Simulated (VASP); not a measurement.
# LiGeN (P-6m2) in VASP: a series of runs

The runs below take LiGeN through single point, with PBE.

All numbers are computed with VASP 6.6.1; they aren't measurements. Logs are shortened: lines on timing, memory, paths and dates and some standing lists are left out, and cuts for length are marked.

**1. The cell of the first run**

It takes space group P-6m2 (No. 187, hexagonal). Conventional cell: a = 4.046 Å, b = 4.046 Å, c = 3.432 Å, α = 90.00°, β = 90.00°, γ = 120.00°. Li (site symmetry -6m2) has 2 N at 1.72 Å and 3 Ge at 2.34 Å within 2.4 Å. Ge (site symmetry -6m2) has 3 Li at 2.34 Å and 6 N at 2.90 Å within 3.1 Å. Within 2.3 Å of N (site symmetry -6m2) lie 2 Li at 1.72 Å.

The cell was generated, and may not be a known phase.

**2. Single point, PBE**

INCAR reads:

```
PREC = Accurate
ENCUT = 750
EDIFF = 1E-6
ISMEAR = 0
SIGMA = 0.15
LREAL = False
LASPH = True
NELM = 120
ALGO = Normal
ISIF = 2
LWAVE = False
LCHARG = True
GGA = PE
LELF = True
LVHAR = True
NBANDS = 18
GGA_COMPAT = False
```

KPOINTS reads:

```
regular mesh
0
Gamma
  5 5 3
```

POSCAR reads:

```
LiGeN
1.0
    4.0464593146      0.0000000035      0.0000000000
   -2.0232296603      3.5043365600      0.0000000000
    0.0000000000      0.0000000000      3.4320742087
Li Ge N
1 1 1
Direct
    0.0000000000      0.0000000000      0.0000000000
    0.6666666667      0.3333333333      0.0000000000
    0.0000000000      0.0000000000      0.5000000000
```

Potentials or basis: VASP PAW PBE potentials, release 64 (Li_sv, Ge_d, N).

Launch:

```sh
> cat potpaw_PBE.64/Li_sv/POTCAR potpaw_PBE.64/Ge_d/POTCAR potpaw_PBE.64/N/POTCAR > POTCAR
> mpirun -np 1 vasp_std > vasp.out
```

OUTCAR:

```text
PREC = Accurate
   ENCUT = 750
   EDIFF = 1E-6
   ISMEAR = 0
   LREAL = False
   LASPH = True
   NELM = 120
   ISIF = 2
   GGA = PE

 ion  position               nearest neighbor table
   1  0.000  0.000  0.000-   3 1.72   3 1.72   2 2.34   2 2.34   2 2.34
   2  0.667  0.333  0.000-   1 2.34   1 2.34   1 2.34
   3  0.000  0.000  0.500-   1 1.72   1 1.72

  LATTYP: Found a hexagonal cell.
 ALAT       =     4.0464593146
 C/A-ratio  =     0.8481672351

  Lattice vectors:

 A1 = (   4.0464593146,   0.0000000035,   0.0000000000)
 A2 = (  -2.0232296603,   3.5043365600,   0.0000000000)
 A3 = (   0.0000000000,   0.0000000000,   3.4320742087)

Analysis of symmetry for initial positions (statically):
=====================================================================
 Subroutine PRICEL returns:
 Original cell was already a primitive cell.

 Routine SETGRP: Setting up the symmetry group for a
 hexagonal supercell.

 Subroutine GETGRP returns: Found 12 space group operations
 (whereof 12 operations were pure point group operations)
 out of a pool of 24 trial point group operations.

The static configuration has the point symmetry D_3h.

Analysis of symmetry for dynamics (positions and initial velocities):
=====================================================================
 Subroutine PRICEL returns:
 Original cell was already a primitive cell.

 Routine SETGRP: Setting up the symmetry group for a
 hexagonal supercell.

 Subroutine GETGRP returns: Found 12 space group operations
 (whereof 12 operations were pure point group operations)
 out of a pool of 24 trial point group operations.

The dynamic configuration has the point symmetry D_3h.

 Subroutine INISYM returns: Found 12 space group operations
 (whereof 12 operations are pure point group operations),
 and found     1 'primitive' translations

----------------------------------------------------------------------------------------

                                     Primitive cell

  volume of cell :      48.6673

  direct lattice vectors                    reciprocal lattice vectors
     4.046459315  0.000000003  0.000000000     0.247129632  0.142680360  0.000000000
    -2.023229660  3.504336560  0.000000000    -0.000000000  0.285360719  0.000000000
     0.000000000  0.000000000  3.432074209     0.000000000  0.000000000  0.291368991

  length of vectors
     4.046459315  4.046459315  3.432074209     0.285360719  0.285360719  0.291368991

[... 66 lines left out ...]
   NELM   =    120;   NELMIN=  2; NELMDL= -5     # of ELM steps
   EDIFF  = 0.1E-05   stopping-criterion for ELM
   LREAL  =      F    real-space projection
   EDIFFG = 0.1E-04   stopping-criterion for IOM
   NSW    =      0    number of steps for IOM
   IBRION =     -1    ionic relax: 0-MD 1-quasi-New 2-CG
   NFREE  =      0    steps in history (QN), initial steepest desc. (CG)
   ISIF   =      2    stress and relaxation
   ISYM   =      2    0-nonsym 1-usesym 2-fastsym
   POTIM  = 0.5000    time-step for ionic-motion
   TEBEG  =    0.0;   TEEND  =   0.0 temperature during run
   PSTRESS=    0.0 pullay stress
   NELECT =      22.0000    total number of electrons
   NUPDOWN=      -1.0000    fix difference up-down
   EMIN   =  10.00;   EMAX   =-10.00  energy-range for DOS
   EFERMI =   0.00;   METHOD = LEGACY
   ISMEAR =     0;   SIGMA  =   0.15  broadening in eV -4-tet -1-fermi 0-gaus
   EFERMI_NEDOS =   21; number of points for ismear=-14 and -15
   IALGO  =     38    algorithm
   IMIX   =      4    mixing-type and parameters
     AMIX     =   0.40;   BMIX     =  1.00
     AMIX_MAG =   1.60;   BMIX_MAG =  1.00
  volume/ion in A,a.u.               =      16.22       109.47
  Fermi-wavevector in a.u.,A,eV,Ry     =   1.256425  2.374299 21.478202  1.578603
  Thomas-Fermi vector in A             =   2.390133
   LORBIT       =      0    0 simple, 1 ext, 2 COOP (PROOUT), +10 PAW based schemes
   GGA     = PE    functional components
   LHFCALC =     F    Hartree Fock is set to
   AEXX    =    0.0000 exact exchange contribution
   IVDW    =     0    specifies the selected vdW correction
   LEPSILON=     F    determine dielectric tensor
   LRPA    =     F    only Hartree local field effects (RPA)
 non-spin polarized calculation
 Gauss-broadening in eV      SIGMA  =   0.15
  energy-cutoff  :      750.00
  volume of cell :       48.67
 maximum number of plane-waves:      2295
   NGX = 19   NGY = 19   NGZ = 15

 number of electron      22.0000005 magnetization

 Free energy of the ion-electron system (eV)
  ---------------------------------------------------
  ext. energy  EPLUGINS =         0.00000000
  ---------------------------------------------------
  free energy    TOTEN  =       -11.39367644 eV

  energy without entropy =      -11.39367643  energy(sigma->0) =      -11.39367643

 E-fermi :   2.4317     XC(G=0):  -9.1952

 val. band max:        1.8531162795   @ k =   0.4000   0.2000   0.0000
 cond. band min:       3.0207195929   @ k =   0.4000   0.2000   0.3333
 fundamental gap:      1.1676033133
 Fermi energy:         2.4316531185

 k-point     1 :       0.0000    0.0000    0.0000
  band No.  band energies     occupation
      1     -41.5580      2.00000
      2     -22.8151      2.00000
      3     -22.8052      2.00000
      4     -22.8052      2.00000
      5     -22.7845      2.00000
      6     -22.7845      2.00000
[... 187 lines left out ...]
      5     -22.7915      2.00000
      6     -22.7902      2.00000
[... 10 lines left out ...]
     17      13.8747      0.00000
     18      14.4330      0.00000

------------------------ aborting loop because EDIFF is reached ----------------------------------------

  FORCE on cell =-STRESS in cart. coord.  units (eV):
  Direction    XX          YY          ZZ          XY          YZ          ZX
  --------------------------------------------------------------------------------------
  -------------------------------------------------------------------------------------
  Total        0.0003771      0.0003771     -0.0353979      0.0000000      0.0000000     -0.0000000
  in kB        0.0124152      0.0124152     -1.1653342      0.0000000      0.0000000     -0.0000000
  external PRESSURE =      -0.3801679 kB  Pullay stress =       0.0000000 kB

 VOLUME and BASIS-vectors are now :
 -----------------------------------------------------------------------------
  energy-cutoff  :      750.00
  volume of cell :       48.67
      direct lattice vectors                 reciprocal lattice vectors
     4.046459315  0.000000003  0.000000000     0.247129632  0.142680360  0.000000000
    -2.023229660  3.504336560  0.000000000    -0.000000000  0.285360719  0.000000000
     0.000000000  0.000000000  3.432074209     0.000000000  0.000000000  0.291368991

 POSITION                                       TOTAL-FORCE (eV/Angst)
 -----------------------------------------------------------------------------------
      0.00000      0.00000      0.00000        -0.000000     -0.000000      0.000000
      2.02323      1.16811      0.00000        -0.000000      0.000000      0.000000
      0.00000      0.00000      1.71604         0.000000      0.000000      0.000000
 -----------------------------------------------------------------------------------
    total drift:                               -0.000001      0.000001      0.000000

  FREE ENERGIE OF THE ION-ELECTRON SYSTEM (eV)
  ---------------------------------------------------
  free  energy   TOTEN  =       -11.3936764357 eV

  energy  without entropy=      -11.3936764303  energy(sigma->0) =      -11.39367643
```

OSZICAR:

```text
N       E                     dE             d eps       ncg     rms          rms(c)
DAV:   1     0.177527961932E+03    0.17753E+03   -0.13162E+04   374   0.311E+03
DAV:   2     0.120348417706E+02   -0.16549E+03   -0.15974E+03   386   0.592E+02
DAV:   3    -0.137217667403E+02   -0.25757E+02   -0.25493E+02   404   0.143E+02
DAV:   4    -0.151530607659E+02   -0.14313E+01   -0.14283E+01   488   0.333E+01
DAV:   5    -0.152142617396E+02   -0.61201E-01   -0.61172E-01   494   0.573E+00    0.110E+01
DAV:   6    -0.141805868751E+02    0.10337E+01   -0.79902E+01   462   0.290E+01    0.124E+01
DAV:   7    -0.115051889084E+02    0.26754E+01   -0.26767E+01   434   0.142E+01    0.239E+00
DAV:   8    -0.114685919781E+02    0.36597E-01   -0.59957E-01   384   0.410E+00    0.161E+00
DAV:   9    -0.114142336281E+02    0.54358E-01   -0.84576E-01   480   0.278E+00    0.115E+00
DAV:  10    -0.113927633092E+02    0.21470E-01   -0.21473E-01   440   0.179E+00    0.163E-01
DAV:  11    -0.113953765562E+02   -0.26132E-02   -0.21686E-02   380   0.632E-01    0.302E-01
DAV:  12    -0.113936543930E+02    0.17222E-02   -0.12921E-02   436   0.298E-01    0.268E-02
DAV:  13    -0.113936816019E+02   -0.27209E-04   -0.21885E-04   430   0.127E-01    0.229E-02
DAV:  14    -0.113936801986E+02    0.14033E-05   -0.13985E-04   432   0.325E-02    0.174E-02
DAV:  15    -0.113936765557E+02    0.36429E-05   -0.23773E-05   430   0.223E-02    0.561E-03
DAV:  16    -0.113936764357E+02    0.12000E-06   -0.10512E-06   292   0.637E-03
   1 F= -.11393676E+02 E0= -.11393676E+02  d E =-.545436E-08
```

stdout:

```text
POSCAR found type information on POSCAR LiGeN
 POSCAR found :  3 types and       3 ions
 scaLAPACK will be used
 LDA part: xc-table for (Slater+PW92), standard interpolation
 POSCAR, INCAR and KPOINTS ok, starting setup
 FFT: planning ... GRIDC
 FFT: planning ... GRID_SOFT
 FFT: planning ... GRID
 WAVECAR not read
 entering main loop
```

It took 12 s on 1 thread of Intel Xeon 8481C, shared host; peak memory 0.2 GiB.

What came out:

* Free energy: -11.3937 eV
* Pressure: 0.0 GPa
* Band gap on the k mesh: 1.17 eV (least direct gap 1.35 eV)

Stress tensor (GPa, compression positive):
```
 0.00  0.00  0.00
 0.00  0.00  0.00
 0.00  0.00 -0.12
```

Levels at points of the mesh, in eV from the valence-band top:
```
           k point  band 7  band 8  band 9  band 10  band 11  band 12  band 13  band 14  band 15  band 16
(0.00, 0.00, 0.00)  -12.30   -6.84   -1.87    -1.19    -1.19     2.80     2.80     5.24     7.41     9.19
```

Caveat: the k points lie up to 0.61 Å⁻¹ apart. A k mesh can miss the band edges.

**3. Single point, PBE**

This run uses another cell than the first one, of 13.67 Å³/atom.

INCAR reads:

```
PREC = Accurate
ENCUT = 750
EDIFF = 1E-6
ISMEAR = 0
SIGMA = 0.15
LREAL = F
LASPH = T
NELM = 120
ALGO = Normal
ISIF = 2
LWAVE = F
LCHARG = F
GGA = PE
NBANDS = 18
GGA_COMPAT = F
```

KPOINTS reads:

```
regular mesh
0
Gamma
  4 4 4
```

POSCAR reads:

```
LiGeN
1.0
    3.5253198928      0.0000000028      0.0000000000
   -1.7626599488      3.0530165823      0.0000000000
    0.0000000000      0.0000000000      3.8104529181
Li Ge N
1 1 1
Direct
    0.6666666667      0.3333333333      0.5000000000
    0.3333333333      0.6666666667      0.0000000000
    0.0000000000      0.0000000000      0.0000000000
```

Potentials or basis: VASP PAW PBE potentials, release 64 (Li_sv, Ge_d, N).

Launch:

```sh
> cat potpaw_PBE.64/Li_sv/POTCAR potpaw_PBE.64/Ge_d/POTCAR potpaw_PBE.64/N/POTCAR > POTCAR
> mpirun -np 1 vasp_std > vasp.out
```

Wall time 9.5 s (1 thread of Intel Xeon 8481C, shared host); peak memory 0.18 GiB.

It converged, with:

```
Free energy            : -13.9934 eV
Pressure               : -0.3 GPa
Band gap on the k mesh : zero (bands 11 and 12 overlap by 0.98 eV)
```

Stress tensor (GPa, compression positive):
```
-0.23  0.00  0.00
 0.00 -0.23  0.00
 0.00  0.00 -0.35
```

Levels at points of the mesh, in eV from the Fermi level:
```csv
k point,band 9,band 10,band 11,band 12,band 13,band 14
"(0.00, 0.00, 0.00)",-4.10,-3.85,-3.85,3.44,3.46,3.46
"(0.50, 0.00, 0.00)",-5.19,-2.49,-1.43,1.85,3.29,4.63
"(0.00, 0.00, 0.50)",-3.75,-3.75,-3.63,1.80,4.44,4.44
"(0.50, 0.00, 0.50)",-4.99,-4.14,-1.44,-0.70,4.36,5.27
```

Caveat: the k points lie up to 0.51 Å⁻¹ apart, too coarse for converged energies and pressures of a metal.

The gap in the log of VASP goes by the Fermi energy; the results here count the filled bands.